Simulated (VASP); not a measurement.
# Mn3Si (Fm-3m) in VASP: a series of runs

The runs below take Mn3Si through single point, relaxation of cell and atoms, with PBEsol.

Program: VASP 6.6.1. These are calculated values, not measurements. Logs are shortened: lines on timing, memory, paths and dates and some standing lists are left out, and cuts for length are marked.

**1. The cell of the first run**

The structure is cubic, space group Fm-3m (No. 225). Conventional cell: a = 5.160 Å, b = 5.160 Å, c = 5.160 Å, α = 90.00°, β = 90.00°, γ = 90.00°. Mn (site symmetry m-3m) has 8 Mn at 2.23 Å and 6 Si at 2.58 Å within 3.0 Å. Within 3.0 Å of Mn (site symmetry -43m) lie 10 Mn at 2.23 to 2.58 Å and 4 Si at 2.23 Å. Within 3.0 Å of Si (site symmetry m-3m) lie 14 Mn at 2.23 to 2.58 Å.

**2. Single point, PBEsol, collinear spin**

INCAR reads:

```
  ALGO = Fast
  EDIFF = 1E-6
  ENCUT = 520
  GGA = PS
  ISIF = 2
  ISMEAR = 0
  ISPIN = 2
  LASPH = T
  LCHARG = F
  LMAXMIX = 4
  LORBIT = 11
  LREAL = F
  LWAVE = F
  MAGMOM = 1.39 0 0 0
  NBANDS = 34
  NELM = 150
  PREC = Accurate
  SIGMA = 0.1
```

KPOINTS reads:

```
k-points
0
Gamma
  14 14 14
```

POSCAR reads:

```
Mn3Si
1.0
    0.0000000000      2.5798613760      2.5798613760
    2.5798613760      0.0000000000      2.5798613760
    2.5798613760      2.5798613760      0.0000000000
Mn Si
3 1
Direct
    0.5000000000      0.5000000000      0.5000000000
    0.2500000000      0.2500000000      0.2500000000
    0.7500000000      0.7500000000      0.7500000000
    0.0000000000      0.0000000000      0.0000000000
```

Potentials or basis: VASP PAW PBE potentials, release 64 (Mn_pv, Si).

The run is started by

```console
$ cat potpaw_PBE.64/Mn_pv/POTCAR potpaw_PBE.64/Si/POTCAR > POTCAR
$ mpirun -np 1 vasp_std > vasp.out
```

OUTCAR:

```text
EDIFF = 1E-6
   ENCUT = 520
   GGA = PS
   ISIF = 2
   ISMEAR = 0
   ISPIN = 2
   LASPH = T
   LORBIT = 11
   LREAL = F
   NELM = 150
   PREC = Accurate

 ion  position               nearest neighbor table
   1  0.500  0.500  0.500-   2 2.23   2 2.23   2 2.23   2 2.23   3 2.23   3 2.23   3 2.23   3 2.23
                             4 2.58   4 2.58   4 2.58   4 2.58   4 2.58   4 2.58
   2  0.250  0.250  0.250-   4 2.23   4 2.23   4 2.23   1 2.23   4 2.23   1 2.23   1 2.23   1 2.23
                             3 2.58   3 2.58   3 2.58   3 2.58   3 2.58   3 2.58
   3  0.750  0.750  0.750-   1 2.23   1 2.23   1 2.23   1 2.23   4 2.23   4 2.23   4 2.23   4 2.23
                             2 2.58   2 2.58   2 2.58   2 2.58   2 2.58   2 2.58
   4  0.000  0.000  0.000-   3 2.23   3 2.23   3 2.23   2 2.23   3 2.23   2 2.23   2 2.23   2 2.23
                             1 2.58   1 2.58   1 2.58   1 2.58   1 2.58   1 2.58

  LATTYP: Found a face centered cubic cell.
 ALAT       =     5.1597227520

  Lattice vectors:

 A1 = (   0.0000000000,   2.5798613760,   2.5798613760)
 A2 = (   2.5798613760,   0.0000000000,   2.5798613760)
 A3 = (   2.5798613760,   2.5798613760,   0.0000000000)

Analysis of symmetry for initial positions (statically):
=====================================================================
 Subroutine PRICEL returns:
 Original cell was already a primitive cell.

 Routine SETGRP: Setting up the symmetry group for a
 face centered cubic supercell.

 Subroutine GETGRP returns: Found 48 space group operations
 (whereof 48 operations were pure point group operations)
 out of a pool of 48 trial point group operations.

The static configuration has the point symmetry O_h .

Analysis of symmetry for dynamics (positions and initial velocities):
=====================================================================
 Subroutine PRICEL returns:
 Original cell was already a primitive cell.

 Routine SETGRP: Setting up the symmetry group for a
 face centered cubic supercell.

 Subroutine GETGRP returns: Found 48 space group operations
 (whereof 48 operations were pure point group operations)
 out of a pool of 48 trial point group operations.

The dynamic configuration has the point symmetry O_h .

Analysis of structural, dynamic, and magnetic symmetry:
=====================================================================
 Subroutine PRICEL returns:
 Original cell was already a primitive cell.

 Routine SETGRP: Setting up the symmetry group for a
 face centered cubic supercell.

[... 137 lines left out ...]
   LEPSILON=     F    determine dielectric tensor
   LRPA    =     F    only Hartree local field effects (RPA)
 spin polarized calculation
 RMM-DIIS sequential band-by-band and
 Gauss-broadening in eV      SIGMA  =   0.10
  energy-cutoff  :      520.00
  volume of cell :       34.34
 maximum number of plane-waves:       944
   NGX = 13   NGY = 13   NGZ = 13

 number of electron      42.9999997 magnetization      -0.0006754

 number of electron      42.9999997 magnetization       0.0014573

 Free energy of the ion-electron system (eV)
  ---------------------------------------------------
  ext. energy  EPLUGINS =         0.00000000
  ---------------------------------------------------
  free energy    TOTEN  =       -34.34443355 eV

  energy without entropy =      -34.32362399  energy(sigma->0) =      -34.33402877

 E-fermi :  14.9648     XC(G=0): -15.0664

 val. band max:       14.9638242170   @ k =  -0.4286   0.2857   0.0000
 cond. band min:      14.9648665323   @ k =  -0.4286   0.2857   0.0000
 fundamental gap:      0.0010423153
 Fermi energy:        14.9648260730

 spin component 1

 k-point     1 :       0.0000    0.0000    0.0000
  band No.  band energies     occupation
      1     -33.7784      1.00000
      2     -33.7784      1.00000
      3     -33.7784      1.00000
      4     -32.9412      1.00000
      5     -32.9412      1.00000
      6     -32.9412      1.00000
[... 853 lines left out ...]
     32      24.0170      0.00000
     33      26.4266      0.00000

 [... further k-points ...]

 spin component 2

 k-point     1 :       0.0000    0.0000    0.0000
  band No.  band energies     occupation
      1     -33.7774      1.00000
      2     -33.7774      1.00000
      3     -33.7774      1.00000
      4     -32.9409      1.00000
      5     -32.9409      1.00000
      6     -32.9409      1.00000
[... 853 lines left out ...]
     32      24.0172      0.00000
     33      26.4268      0.00000

 [... further k-points ...]

 [bands above 33 left out]

------------------------ aborting loop because EDIFF is reached ----------------------------------------

  FORCE on cell =-STRESS in cart. coord.  units (eV):
  Direction    XX          YY          ZZ          XY          YZ          ZX
  --------------------------------------------------------------------------------------
  -------------------------------------------------------------------------------------
  Total       18.8618810     18.8618810     18.8618810     -0.0000000      0.0000000     -0.0000000
  in kB      879.9874452    879.9874452    879.9874452     -0.0000000      0.0000000     -0.0000000
  external PRESSURE =     879.9874452 kB  Pullay stress =       0.0000000 kB

 VOLUME and BASIS-vectors are now :
 -----------------------------------------------------------------------------
  energy-cutoff  :      520.00
  volume of cell :       34.34
      direct lattice vectors                 reciprocal lattice vectors
     0.000000000  2.579861376  2.579861376    -0.193808863  0.193808863  0.193808863
     2.579861376  0.000000000  2.579861376     0.193808863 -0.193808863  0.193808863
     2.579861376  2.579861376  0.000000000     0.193808863  0.193808863 -0.193808863

 POSITION                                       TOTAL-FORCE (eV/Angst)
 -----------------------------------------------------------------------------------
      2.57986      2.57986      2.57986        -0.000000     -0.000000      0.000000
      1.28993      1.28993      1.28993        -0.000000     -0.000000     -0.000000
      3.86979      3.86979      3.86979         0.000000      0.000000      0.000000
      0.00000      0.00000      0.00000        -0.000000     -0.000000      0.000000
 -----------------------------------------------------------------------------------
    total drift:                                0.000000      0.000000      0.000000

  FREE ENERGIE OF THE ION-ELECTRON SYSTEM (eV)
  ---------------------------------------------------
  free  energy   TOTEN  =       -34.3444335490 eV

  energy  without entropy=      -34.3236239936  energy(sigma->0) =      -34.33402877

 total charge

# of ion       s       p       d       tot
------------------------------------------
    1        0.507   6.606   5.386  12.500
    2        0.461   6.589   5.608  12.658
    3        0.461   6.589   5.608  12.658
    4        0.763   1.100   0.000   1.863
--------------------------------------------------
tot          2.192  20.885  16.603  39.680

 magnetization (x)

# of ion       s       p       d       tot
------------------------------------------
    1       -0.000   0.000   0.001   0.001
    2       -0.000  -0.000   0.000   0.000
    3       -0.000  -0.000   0.000   0.000
    4        0.000  -0.000   0.000   0.000
--------------------------------------------------
tot          0.000  -0.000   0.002   0.002
```

Run time: 13 min. Hardware: 1 thread of Intel Xeon 8259CL, shared host; peak memory 0.29 GiB.

Results:

```yaml
Free_energy: -34.3444 eV
Pressure: 88.0 GPa
Net_moment: 0.00 μB per cell
Valence_electrons_inside_the_program's_atomic_spheres: Mn 12.50, 12.66 (each value once); Si 1.86
```

Levels at points of the mesh, in eV from the Fermi level:
Spin up:
```tsv
k point	band 18	band 19	band 20	band 21	band 22	band 23	band 24	band 25
(0.00, 0.00, 0.00)	-3.03	0.42	0.42	0.42	0.64	0.64	1.53	1.53
(0.50, 0.00, 0.00)	-2.60	-1.43	-1.43	-1.17	0.51	0.51	0.80	0.80
(0.50, 0.50, 0.00)	-3.07	-2.09	-0.58	-0.58	0.22	0.42	0.49	1.14
```
Spin down:
| k point | band 17 | band 18 | band 19 | band 20 | band 21 | band 22 | band 23 | band 24 | band 25 | band 26 |
| --- | --- | --- | --- | --- | --- | --- | --- | --- | --- | --- |
| (0.00, 0.00, 0.00) | -3.03 | -3.03 | 0.42 | 0.42 | 0.42 | 0.64 | 0.64 | 1.53 | 1.53 | 6.42 |
| (0.50, 0.00, 0.00) | -2.60 | -2.60 | -1.43 | -1.43 | -1.17 | 0.52 | 0.52 | 0.80 | 0.80 | 1.31 |
| (0.50, 0.50, 0.00) | -3.20 | -3.07 | -2.09 | -0.58 | -0.58 | 0.22 | 0.42 | 0.49 | 1.14 | 1.14 |

Caveat: the cell stands under pressure; the moments typed at the start vanished in this run; the PAW data sets were made with another functional, which shifts forces and pressure a little.

**3. Single point, PBEsol, collinear spin**

This run uses another cell than the first one, of 9.25 Å³/atom.

INCAR reads:

```
  PREC = Accurate
  ENCUT = 520
  EDIFF = 1E-6
  ISMEAR = 0
  SIGMA = 0.1
  LREAL = F
  LASPH = T
  NELM = 150
  ALGO = Fast
  ISIF = 2
  LWAVE = F
  LCHARG = F
  ISPIN = 2
  MAGMOM = 1.74 -0.12 -0.12 0
  LORBIT = 11
  LMAXMIX = 4
  GGA = PS
  NBANDS = 34
```

KPOINTS reads:

```
regular mesh
0
Gamma
  14 14 14
```

POSCAR reads:

```
Mn3Si
1.0
    0.0000000000      2.6449110123      2.6449110123
    2.6449110123      0.0000000000      2.6449110123
    2.6449110123      2.6449110123      0.0000000000
Mn Si
3 1
Direct
    0.5000000000      0.5000000000      0.5000000000
    0.2500000000      0.2500000000      0.2500000000
    0.7500000000      0.7500000000      0.7500000000
    0.0000000000      0.0000000000      0.0000000000
```

Potentials or basis: VASP PAW PBE potentials, release 64 (Mn_pv, Si).

The run is started by

```console
$ cat potpaw_PBE.64/Mn_pv/POTCAR potpaw_PBE.64/Si/POTCAR > POTCAR
$ mpirun -np 1 vasp_std > vasp.out
```

Run time: 13 min. Hardware: 1 thread of Intel Xeon 8259CL, shared host; peak memory 0.3 GiB.

It converged, with:

```yaml
Free_energy: -35.5446 eV
Pressure: 50.5 GPa
Net_moment: 1.46 μB per cell
Site_moments: Mn +1.33, +0.04 (each value once); Si +0.01 μB
Valence_electrons_inside_the_program's_atomic_spheres: Mn 12.30, 12.44 (each value once); Si 1.79
```

Levels at points of the mesh, in eV from the Fermi level:
Spin up:
```csv
k point,band 19,band 20,band 21,band 22,band 23,band 24,band 25,band 26
"(0.00, 0.00, 0.00)",0.21,0.21,0.45,0.45,0.45,1.43,1.43,6.00
"(0.50, 0.00, 0.00)",-1.19,-1.19,-1.01,0.08,0.08,0.70,0.70,1.11
"(0.50, 0.50, 0.00)",-2.35,-0.53,-0.53,-0.38,0.37,0.45,1.00,1.00
```
Spin down:
| k point | band 19 | band 20 | band 21 | band 22 | band 23 | band 24 |
| --- | --- | --- | --- | --- | --- | --- |
| (0.00, 0.00, 0.00) | 0.54 | 0.54 | 0.54 | 1.48 | 1.48 | 1.50 |
| (0.50, 0.00, 0.00) | -1.14 | -1.14 | -0.96 | 1.07 | 1.07 | 1.36 |
| (0.50, 0.50, 0.00) | -0.78 | -0.44 | -0.44 | 0.50 | 0.88 | 1.29 |

Caveat: the cell stands under pressure; the PAW data sets were made with another functional, which shifts forces and pressure a little.

**4. Relaxation of cell and atoms, PBEsol, collinear spin, target pressure 90 GPa, at which the enthalpy is minimised**

This run uses another cell than the first one, of 8.54 Å³/atom.

INCAR reads:

```
PREC = Accurate
ENCUT = 600
EDIFF = 1E-6
ISMEAR = 0
SIGMA = 0.1
LREAL = False
LASPH = True
NELM = 150
ALGO = Normal
ISIF = 3
LWAVE = False
LCHARG = False
ISPIN = 2
MAGMOM = 1.39 0 0 0
LORBIT = 11
LMAXMIX = 4
GGA = PS
IBRION = 2
NSW = 70
EDIFFG = -0.008
PSTRESS = 900.0
```

KPOINTS is that of step 3.

POSCAR reads:

```
Mn3Si
1.0
    0.0000000000      2.5753121610      2.5753121610
    2.5753121610      0.0000000000      2.5753121610
    2.5753121610      2.5753121610      0.0000000000
Mn Si
3 1
Direct
    0.5000000000      0.5000000000      0.5000000000
    0.2500000000      0.2500000000      0.2500000000
    0.7500000000      0.7500000000      0.7500000000
    0.0000000000      0.0000000000      0.0000000000
```

The run is started by

```console
$ cat potpaw_PBE.64/Mn_pv/POTCAR potpaw_PBE.64/Si/POTCAR > POTCAR
$ mpirun -np 1 vasp_std > vasp.out
```

Run time: 14 min. Hardware: 1 thread of Oxide Virtual Turin-like, shared host; peak memory 0.28 GiB.

It converged, with:

```
Free energy                                                : -34.2827 eV
Relaxed volume                                             : 8.56 Å³/atom
Relaxed cell                                               : a = 3.645 Å, b = 3.645 Å, c = 3.645 Å, α = 60.00°, β = 60.00°, γ = 60.00°
Space group after relaxing (to 0.1 Å)                      : Fm-3m (No. 225)
Energy change on relaxing (the run minimises the enthalpy) : -9.8 meV/atom
Ionic steps                                                : 3
Pressure after relaxing                                    : 90.0 GPa
Net moment                                                 : 0.01 μB per cell
Valence electrons inside the program's atomic spheres      : Mn 12.51, 12.67 (each value once); Si 1.87
```

The path:
```csv
step,energy change (eV),largest force (eV/Å),pressure (GPa),volume (Å³)
1,0.0000,0.0000,91.27,34.16
2,-0.1845,0.0000,85.13,34.50
3,-0.0393,0.0000,89.99,34.23
```

Final structure:
```
Mn Si
1.0
     0.00000    2.57706    2.57706
     2.57706    0.00000    2.57706
     2.57706    2.57706    0.00000
Mn Si
3 1
Direct
  0.50000 0.50000 0.50000
  0.25000 0.25000 0.25000
  0.75000 0.75000 0.75000
  0.00000 0.00000 0.00000
```

Levels at points of the mesh, in eV from the Fermi level:
Spin up:
| k point | band 19 | band 20 | band 21 | band 22 | band 23 | band 24 |
| --- | --- | --- | --- | --- | --- | --- |
| (0.00, 0.00, 0.00) | 0.42 | 0.42 | 0.42 | 0.64 | 0.64 | 1.53 |
| (0.50, 0.00, 0.00) | -1.44 | -1.44 | -1.18 | 0.51 | 0.51 | 0.80 |
| (0.50, 0.50, 0.00) | -2.10 | -0.58 | -0.58 | 0.22 | 0.42 | 0.49 |
Spin down:
```tsv
k point	band 17	band 18	band 19	band 20	band 21	band 22	band 23	band 24	band 25	band 26
(0.00, 0.00, 0.00)	-3.04	-3.04	0.42	0.42	0.42	0.65	0.65	1.53	1.53	6.45
(0.50, 0.00, 0.00)	-2.61	-2.61	-1.44	-1.44	-1.18	0.52	0.52	0.80	0.80	1.32
(0.50, 0.50, 0.00)	-3.21	-3.08	-2.10	-0.58	-0.58	0.23	0.42	0.50	1.15	1.15
```

Caveat: the cell is relaxed towards a set pressure, so the run minimises the enthalpy, not the energy; the moments typed at the start vanished in this run; the PAW data sets were made with another functional, which shifts forces and pressure a little.

**5. Summary**

| task | cell | cutoff (eV) | gap on the mesh (eV) | pressure (GPa) | moment (μB) |
| --- | --- | --- | --- | --- | --- |
| single point | a = 3.648 Å, angles 60.0°, 4 atoms | 520 | none | 88.0 | 0.00 |
| single point | a = 3.740 Å, angles 60.0°, 4 atoms | 520 | none | 50.5 | 1.46 |
| relaxation of cell and atoms | relaxed to 90 GPa from a = 3.642 Å, angles 60.0°, 4 atoms | 600 | none | 90.0 | 0.01 |

Alike in all rows: level PBEsol; potentials or basis VASP PAW PBE potentials, release 64 (Mn_pv, Si); spin collinear; k mesh 14 × 14 × 14; smearing gaussian 0.1 eV.

Caveats: the PAW data sets were made with another functional, which shifts forces and pressure a little; the cell stands under pressure (at least some runs); the moments typed at the start vanished in this run (at least some runs); the cell is relaxed towards a set pressure, so the run minimises the enthalpy, not the energy (at least some runs).

Total energies depend on the potentials used, so only differences within one code and one set of settings carry meaning.
